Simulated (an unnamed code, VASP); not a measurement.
# NbN: VASP beside the unnamed code

```xyz
2
Lattice="-0.0219 2.1835 2.1835 2.1835 -0.0219 2.1835 2.1835 2.1835 -0.0219" Properties=species:S:1:pos:R:3 pbc="T T T"
Nb    2.1726    2.1726    2.1726
N     0.0000    0.0000    0.0000
```

Change from the starting cell: equal xy, yz and zx shear strains of -1 %, crystal datasets.

Alike in both runs: task electric field gradients; functional LDA; k mesh 13 × 13 × 13; occupations fermi-dirac, width 0.08 eV; no spin polarisation.

|  | VASP | unnamed code |
| --- | --- | --- |
| version | VASP 6.6.1 | unnamed code |
| potentials or method | VASP PAW LDA potentials, release 64 (Nb_sv, N), cutoff 520 eV | all-electron PAW with datasets made for the crystal, scalar-relativistic |

VASP gave:

* pressure (GPa): -7.6
* traceless stress, the component that is largest in VASP (GPa): 0.97
* size of Vzz on the site where it differs most (V/Å²): 0.1

Q: Estimate the unnamed code's values.

A: Pressure (GPa): -7.6; traceless stress, the component that is largest in VASP (GPa): 0.97; size of Vzz on the site where it differs most (V/Å²): 0.6.

LDA's correlation is that of Perdew and Zunger in VASP and of Perdew and Wang (1992) in the unnamed code. The unnamed code ran all-electron here, and VASP with PAW potentials.

Run times:

|  | VASP | unnamed code |
| --- | --- | --- |
| wall time | not given | 20 s |
| run on | 1 core | 1 thread |
| processor | Intel Xeon 8259CL | Arm Neoverse V1 |
| launch command | `mpirun -np 1 vasp_std > vasp.out` | `dft run input.yaml --threads 1 --pin off --max-ram 3072MiB --backend cpu --events-out ev --progress --plain --runs-dir out` |

Each run was timed once on a shared host, so it is rough. A run may also have computed things that aren't shown. The unnamed code was a development build.
